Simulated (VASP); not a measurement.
# Si31C32 (a cell with a defect) in VASP: notebook

Si31C32 (a cell with a defect) is run at these levels: PBEsol; tasks: relaxation of the atoms.

Program: VASP 6.6.1. These are calculated values, not measurements. Logs are shortened: lines on timing, memory, paths and dates and some standing lists are left out, and cuts for length are marked.

### 1 The cell of the first run

The cell holds a defect, 63 atoms: a = 8.714 Å, b = 8.714 Å, c = 8.714 Å, α = 90.00°, β = 90.00°, γ = 90.00°.

### 2 Relaxation of the atoms, PBEsol, collinear spin

The input, INCAR:

```
PREC     = Accurate       # precision mode
ENCUT    = 520            # plane-wave cutoff, eV
EDIFF    = 1E-6           # SCF threshold, eV
ISMEAR   = -1             # smearing method
SIGMA    = 0.05           # smearing width, eV
LREAL    = Auto         
LASPH    = True           # aspherical terms in the spheres
NELM     = 150            # most SCF steps
ALGO     = Normal         # electronic algorithm
ISIF     = 2              # what is computed and relaxed
LWAVE    = False          # write WAVECAR
LCHARG   = False          # write CHGCAR
ISPIN    = 2              # spin polarisation
MAGMOM   = 0 0 0 0 0 0 0 0 0 0 0 0 0 0 0 0 0 0 0 0 0 0 0 0 0 0 0 0 0 0 0 0 0 0 0 0 0 0 0.25 0 0.25 0 0 0 0 0 0 0 0 0.25 0 0 0 0 0 0 0 0 0 0.25 0 0 0 # initial moments
LORBIT   = 11             # projections on sites
GGA      = PS             # functional
IBRION   = 2              # ionic algorithm
NSW      = 100            # ionic steps
EDIFFG   = -0.03          # ionic threshold
NELECT   = 251.0        
LUSENCCL = False
```

The input, KPOINTS:

```
regular mesh
0
Gamma
  1 1 1
```

The input, POSCAR:

```
Si31C32
1.0
    8.7137060000      0.0000000000      0.0000000000
    0.0000000000      8.7137060000      0.0000000000
    0.0000000000      0.0000000000      8.7137060000
Si C
31 32
Direct
    0.9983030000      0.0029520000      0.0015420000
    0.0004390000      0.9984370000      0.5052010000
    0.9976880000      0.5010110000      0.9991740000
    0.0034050000      0.5006910000      0.5004920000
    0.5037010000      0.0015150000      0.0046240000
    0.4996250000      0.9968120000      0.4978600000
    0.5022470000      0.4964160000      0.9975030000
    0.2507360000      0.2515880000      0.0000250000
    0.2475240000      0.2483980000      0.5021600000
    0.2524140000      0.7492720000      0.0009400000
    0.2488570000      0.7515460000      0.4964040000
    0.7525800000      0.2500420000      0.9978960000
    0.7519460000      0.2504970000      0.4979540000
    0.7496090000      0.7495460000      0.9964600000
    0.7540190000      0.7508940000      0.4992960000
    0.2505520000      0.9952040000      0.2565870000
    0.2498420000      0.0009340000      0.7466590000
    0.2517260000      0.5020910000      0.2470900000
    0.2478980000      0.4973200000      0.7473560000
    0.7498540000      0.9985110000      0.2547350000
    0.7483770000      0.0033680000      0.7481070000
    0.7500790000      0.4990470000      0.2521410000
    0.7489120000      0.5038460000      0.7537840000
    0.0027110000      0.2534990000      0.2514630000
    0.0011280000      0.2519640000      0.7500890000
    0.9971590000      0.7509350000      0.2544470000
    0.0000160000      0.7489280000      0.7472310000
    0.4984930000      0.2515330000      0.2455480000
    0.4983920000      0.2521020000      0.7504430000
    0.4997560000      0.7475260000      0.2471520000
    0.5022820000      0.7485470000      0.7473180000
    0.1246830000      0.1231600000      0.1235360000
    0.1252330000      0.1262910000      0.6256310000
    0.1238530000      0.6249530000      0.1259760000
    0.1239370000      0.6238930000      0.6279330000
    0.6246960000      0.1288810000      0.1237960000
    0.6255140000      0.1233700000      0.6274610000
    0.6276190000      0.6257240000      0.1300820000
    0.6234850000      0.6218790000      0.6229760000
    0.3762470000      0.3783990000      0.1241340000
    0.3739830000      0.3726340000      0.6222470000
    0.3772530000      0.8718860000      0.1274560000
    0.3748570000      0.8738480000      0.6244670000
    0.8724520000      0.3723470000      0.1263260000
    0.8755620000      0.3743560000      0.6256360000
    0.8722200000      0.8755720000      0.1274750000
    0.8755880000      0.8723690000      0.6245630000
    0.3713160000      0.1218760000      0.3778040000
    0.3714140000      0.1254640000      0.8783540000
    0.3739690000      0.6226020000      0.3791300000
    0.3789230000      0.6270980000      0.8762380000
    0.8761610000      0.1252640000      0.3769750000
    0.8743340000      0.1215770000      0.8761020000
    0.8775140000      0.6250360000      0.3741700000
    0.8748790000      0.6278390000      0.8785710000
    0.1260830000      0.3739650000      0.3751000000
    0.1276040000      0.3749530000      0.8724000000
    0.1268810000      0.8768730000      0.3759770000
    0.1238850000      0.8749970000      0.8756090000
    0.6238610000      0.3758490000      0.3747890000
    0.6239110000      0.3761320000      0.8803830000
    0.6313690000      0.8714830000      0.3728380000
    0.6237890000      0.8743220000      0.8735460000
```

Potentials or basis: VASP PAW PBE potentials, release 64 (Si, C).

Run with:

```
$ cat potpaw_PBE.64/Si/POTCAR potpaw_PBE.64/C/POTCAR > POTCAR
$ mpirun -np 1 vasp_gam > vasp.out
```

OUTCAR:

```text
PREC = Accurate
   ENCUT = 520
   EDIFF = 1E-6
   ISMEAR = -1
   LREAL = Auto
   LASPH = True
   NELM = 150
   ISIF = 2
   ISPIN = 2
   LORBIT = 11
   GGA = PS
   IBRION = 2
   NSW = 100
   EDIFFG = -0.03
   NELECT = 251.0

 ion  position               nearest neighbor table
   1  0.998  0.003  0.002-  53 1.85  32 1.85  46 1.91  59 1.91  12 3.04  25 3.08  24 3.08   8 3.09
                            20 3.09  14 3.09  21 3.10  26 3.11  17 3.12  16 3.13  10 3.13  27 3.13
   2  0.000  0.998  0.505-  47 1.86  33 1.88  58 1.90  52 1.91  17 3.02  27 3.03  15 3.04  21 3.05
                            11 3.05   9 3.06  26 3.07  25 3.07  16 3.07  13 3.08  20 3.09  24 3.14
   3  0.998  0.501  0.999-  55 1.86  34 1.90  44 1.92  57 1.93  23 3.04  12 3.06  14 3.06  25 3.07
                            24 3.08  27 3.08  22 3.08  18 3.09  19 3.09   8 3.10  10 3.10  26 3.11
   4  0.003  0.501  0.500-  35 1.87  56 1.89  54 1.89  45 1.91  19 3.03  27 3.05  24 3.06  11 3.06
                            26 3.06   9 3.06  25 3.07  15 3.08  13 3.09  22 3.09  18 3.09  23 3.13
   5  0.504  0.002  0.005-  36 1.85  63 1.90  42 1.91  49 1.93  28 3.03  20 3.06  30 3.06  12 3.07
                            14 3.07  21 3.09   8 3.10  10 3.10  29 3.11  16 3.11  31 3.14
   6  0.500  0.997  0.498-  48 1.88  43 1.88  37 1.92  62 1.92  16 3.02  20 3.04  11 3.06  31 3.07
                            17 3.07  21 3.08  30 3.08  15 3.08   9 3.10  13 3.12  28 3.12  29 3.13
   7  0.502  0.496  0.998-  61 1.81  40 1.87  51 1.89  38 1.95  23 3.02  29 3.03  28 3.04   8 3.06
                            12 3.06  18 3.08  14 3.08  30 3.09  31 3.10  22 3.10  10 3.10  19 3.11
   8  0.251  0.252  0.000-  49 1.85  57 1.88  40 1.89  32 1.90  28 3.04   7 3.06  29 3.06  18 3.07
                            19 3.07  24 3.08  25 3.08   1 3.09   3 3.10   5 3.10  17 3.11
   9  0.248  0.248  0.502-  33 1.85  41 1.87  56 1.88  48 1.88  17 3.03  19 3.04  25 3.05  24 3.05
[... 63 lines left out ...]
  50  0.374  0.623  0.379-  11 1.87  18 1.89  30 1.93
  51  0.379  0.627  0.876-  10 1.88  31 1.88   7 1.89  19 1.96
  52  0.876  0.125  0.377-  13 1.86  20 1.89   2 1.91  24 1.91
  53  0.874  0.122  0.876-   1 1.85  12 1.87  21 1.87  25 1.93
  54  0.878  0.625  0.374-  26 1.84  15 1.88  22 1.89   4 1.89
  55  0.875  0.628  0.879-  14 1.84   3 1.86  23 1.89  27 1.90
  56  0.126  0.374  0.375-  24 1.85   9 1.88   4 1.89  18 1.92
  57  0.128  0.375  0.872-  19 1.85  25 1.87   8 1.88   3 1.93
  58  0.127  0.877  0.376-  16 1.82  11 1.85  26 1.90   2 1.90
  59  0.124  0.875  0.876-  27 1.90   1 1.91  10 1.91  17 1.92
  60  0.624  0.376  0.375-  22 1.87  13 1.89  28 1.91
  61  0.624  0.376  0.880-   7 1.81  12 1.87  23 1.91  29 1.91
  62  0.631  0.871  0.373-  20 1.83  15 1.86  30 1.92   6 1.92
  63  0.624  0.874  0.874-  14 1.88  31 1.88   5 1.90  21 1.91

  LATTYP: Found a simple cubic cell.
 ALAT       =     8.7137060000

  Lattice vectors:

 A1 = (   8.7137060000,   0.0000000000,   0.0000000000)
 A2 = (   0.0000000000,   8.7137060000,   0.0000000000)
 A3 = (   0.0000000000,   0.0000000000,   8.7137060000)

Analysis of symmetry for initial positions (statically):
=====================================================================
 Subroutine PRICEL returns:
 Original cell was already a primitive cell.

 Routine SETGRP: Setting up the symmetry group for a
 simple cubic supercell.
[... 565 lines left out ...]
  free  energy   TOTEN  =      -499.9659389805 eV

  energy  without entropy=     -499.8748494656  energy(sigma->0) =     -499.92039422

[... ionic steps 4 to 11 ...]

--------------------------------------- Ionic step       12  -------------------------------------------

 number of electron     250.9999966 magnetization       0.9977776

------------------------ aborting loop because EDIFF is reached ----------------------------------------
[... 189 lines left out ...]
--------------------------------------- Ionic step       14  -------------------------------------------

 number of electron     250.9999966 magnetization       0.9978117

 Free energy of the ion-electron system (eV)
  ---------------------------------------------------
  ext. energy  EPLUGINS =         0.00000000
  ---------------------------------------------------
  free energy    TOTEN  =      -500.46043970 eV

  energy without entropy =     -500.36453162  energy(sigma->0) =     -500.41248566

 E-fermi :   8.2745     XC(G=0): -11.3710

 val. band max:        7.5740133590   @ k =   0.0000   0.0000   0.0000
 cond. band min:       8.3074462525   @ k =   0.0000   0.0000   0.0000
 fundamental gap:      0.7334328935
 Fermi energy:         8.2744827733

 spin component 1

 k-point     1 :       0.0000    0.0000    0.0000
  band No.  band energies     occupation
      1      -7.6336      1.00000
      2      -6.0912      1.00000
      3      -6.0909      1.00000
      4      -6.0907      1.00000
      5      -6.0825      1.00000
      6      -6.0818      1.00000
[... 129 lines left out ...]
    136      12.0079      0.00000
    137      12.0086      0.00000
 Fermi energy:         8.2744827733

 spin component 2

 k-point     1 :       0.0000    0.0000    0.0000
  band No.  band energies     occupation
      1      -7.6197      1.00000
      2      -6.0767      1.00000
      3      -6.0760      1.00000
      4      -6.0700      1.00000
      5      -6.0689      1.00000
      6      -6.0685      1.00000
[... 129 lines left out ...]
    136      12.0206      0.00000
    137      12.0210      0.00000
 [bands above 137 left out]

------------------------ aborting loop because EDIFF is reached ----------------------------------------

  FORCE on cell =-STRESS in cart. coord.  units (eV):
  Direction    XX          YY          ZZ          XY          YZ          ZX
  --------------------------------------------------------------------------------------
  -------------------------------------------------------------------------------------
  Total       -5.1824039     -5.1752068     -5.1926097      0.0532646      0.0282168     -0.0628798
  in kB      -12.5496939    -12.5322655    -12.5744082      0.1289855      0.0683296     -0.1522695
  external PRESSURE =     -12.5521225 kB  Pullay stress =       0.0000000 kB
[... 78 lines left out ...]
  FREE ENERGIE OF THE ION-ELECTRON SYSTEM (eV)
  ---------------------------------------------------
  free  energy   TOTEN  =      -500.4604397050 eV

  energy  without entropy=     -500.3645316232  energy(sigma->0) =     -500.41248566

 reached required accuracy - stopping structural energy minimisation

 total charge

# of ion       s       p       d       tot
------------------------------------------
    1        0.699   0.977   0.000   1.676
    2        0.707   0.973   0.000   1.681
    3        0.707   0.974   0.000   1.681
    4        0.698   0.972   0.000   1.671
    5        0.707   0.974   0.000   1.681
    6        0.698   0.972   0.000   1.671
[... 55 lines left out ...]
   62        0.826   1.719   0.000   2.545
   63        0.832   1.694   0.000   2.526
--------------------------------------------------
tot         48.426  84.422   0.000 132.847

 magnetization (x)

# of ion       s       p       d       tot
------------------------------------------
    1        0.000   0.000   0.000   0.000
    2       -0.000   0.004   0.000   0.004
    3       -0.000   0.004   0.000   0.004
    4       -0.000   0.000   0.000   0.000
    5       -0.000   0.004   0.000   0.004
    6       -0.000   0.000   0.000   0.000
[... 55 lines left out ...]
   62       -0.000  -0.000   0.000  -0.000
   63        0.001   0.006   0.000   0.007
--------------------------------------------------
tot          0.026   0.488   0.000   0.515
```

It took 24 min on 1 × NVIDIA H100 80GB with 1 thread of Intel Xeon Platinum 8481C at 2.70GHz (Sapphire Rapids), shared host; peak memory 1.6 GiB.

Results:

| Property | Result |
| --- | --- |
| Free energy | -500.4604 eV |
| Energy gained by relaxing | 31.6 meV/atom |
| Ionic steps | 14 |
| Largest force after relaxing | 0.023 eV/Å |
| Net moment | 1.00 μB per cell |
| Site moments | Si +0.00, -0.00 (each value once); C -0.00, +0.01, +0.12, +0.11 (each value once) μB |
| Valence electrons inside the program's atomic spheres | Si 1.68, 1.67, 1.69 (each value once); C 2.54, 2.53, 2.55, 2.43 (each value once) |

Forces in eV/Å, atoms in the order of the input:
```
Si   0.001 -0.011  0.003
Si   0.001 -0.007 -0.007
Si   0.001  0.006  0.001
Si   0.004  0.006 -0.002
Si   0.004 -0.009 -0.001
Si   0.000 -0.014 -0.001
Si   0.005  0.002  0.010
Si  -0.004  0.009 -0.004
Si  -0.002  0.000 -0.005
Si  -0.007  0.003  0.006
Si  -0.004 -0.007  0.001
Si   0.001  0.005  0.005
Si  -0.003 -0.001 -0.011
Si   0.004 -0.004 -0.002
Si   0.003 -0.002 -0.017
Si  -0.008 -0.009  0.010
Si   0.002 -0.014 -0.004
Si  -0.007  0.003  0.001
Si  -0.002  0.011  0.003
Si  -0.004 -0.011  0.006
Si   0.002 -0.009 -0.011
Si   0.007  0.012  0.016
Si   0.003  0.017 -0.006
Si   0.001  0.005  0.007
Si   0.004  0.007  0.002
Si   0.002 -0.010  0.014
Si  -0.003 -0.007 -0.008
Si   0.001 -0.004  0.009
Si  -0.012  0.012 -0.016
Si   0.003  0.012  0.000
Si   0.001  0.003 -0.010
C    0.010  0.004  0.002
C   -0.005  0.002 -0.002
C   -0.001  0.000 -0.004
C   -0.001  0.009  0.003
C    0.001 -0.002 -0.009
C    0.002  0.005  0.000
C   -0.008 -0.001 -0.012
C   -0.004 -0.008  0.014
C   -0.007  0.000 -0.012
C    0.014 -0.005 -0.005
C    0.005  0.005 -0.004
C    0.000  0.006  0.007
C    0.000  0.004 -0.012
C    0.001 -0.011  0.002
C    0.003  0.003 -0.001
C   -0.002  0.012  0.003
C    0.000  0.001  0.004
C    0.011 -0.001  0.009
C    0.002 -0.009 -0.001
C    0.003 -0.001  0.004
C    0.006  0.001  0.014
C   -0.008  0.015 -0.002
C   -0.001 -0.006  0.003
C    0.001 -0.010  0.005
C    0.005 -0.002  0.002
C   -0.003  0.000  0.006
C   -0.002  0.008 -0.001
C   -0.003  0.003 -0.003
C    0.003 -0.012  0.006
C   -0.002 -0.010  0.003
C    0.001  0.005 -0.003
C   -0.014  0.008  0.002
```

The path:
```
step  energy change (eV)  largest force (eV/Å)  pressure (GPa)
   1              0.0000                2.2340           -2.58
   2             -1.1297                1.7495           -2.10
   3             -1.4943                1.1422           -2.54
   4             -1.7477                0.6539           -2.15
   5             -1.7563                0.7174           -2.06
   6             -1.9050                0.3551           -1.66
   7             -1.9052                0.3733           -1.65
   8             -1.9642                0.2083           -1.45
   9             -1.9655                0.2154           -1.42
  10             -1.9853                0.0947           -1.29
  11             -1.9854                0.0924           -1.29
  12             -1.9881                0.0535           -1.25
  13             -1.9883                0.0410           -1.26
  14             -1.9888                0.0230           -1.26
```

Caveat: the k points lie up to 0.72 Å⁻¹ apart; the cell carries a net charge on a neutralising background, which shifts energy and pressure; the cell is charged against a uniform background, so pressure and absolute levels hang on convention; the PAW data sets were made with another functional, which shifts forces and pressure a little.

[end of part 1 of 2]
